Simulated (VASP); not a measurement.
Input of a VASP 6.6.1 run:

INCAR

```
SYSTEM = Si2W
ALGO = Normal
EDIFF = 1E-6
ENCUT = 500
GGA = RP
GGA_COMPAT = .False.
ISIF = 2
ISMEAR = 0
IVDW = 13
LASPH = .True.
LCHARG = .False.
LREAL = .False.
LWAVE = .False.
NBANDS = 18
NELM = 120
PREC = Accurate
SIGMA = 0.05
```

Contents of KPOINTS:

```
k-points
0
Gamma
  10 10 10
  0 0 0
```

The input POSCAR:

```
Si2W
1.0
   -1.5670183141      1.5670183141      3.8472877619
    1.5670183141     -1.5670183141      3.8472877619
    1.5670183141      1.5670183141     -3.8472877619
Si W
2 1
Direct
    0.3331741591      0.3331741591      0.0000000000
    0.6668258409      0.6668258409      0.0000000000
    0.0000000000      0.0000000000      0.0000000000
```

Potentials or basis: VASP PAW PBE potentials, release 64 (Si, W_sv).

Launch:

```console
$ cat potpaw_PBE.64/Si/POTCAR potpaw_PBE.64/W_sv/POTCAR > POTCAR
$ mpirun -np 1 vasp_std > vasp.out
```

Task: What does it give for the dispersion energy per atom?

Result: -1.172 eV.

Task: Predict the pressure.

Result: 10.4 GPa.

Task: Predict the band gap on the k mesh.

Result: Zero (bands 11 and 12 overlap by 1.49 eV).

Stress tensor (GPa, compression positive):
```
10.47  0.00  0.00
 0.00 10.47  0.00
 0.00  0.00 10.19
```

Caveat: the cell stands under pressure; the dispersion term is far too large for a dense solid, which distorts pressure and volume; the PAW data sets were made with another functional, which shifts forces and pressure a little; spin-orbit coupling is left out, which moves the levels of the heavy elements.

Time and hardware: the RPBE+D4 single point behind this (3 atoms in its input) took 39 s (wall time) on one MPI rank of Intel Xeon 8481C. The host was shared with other jobs.
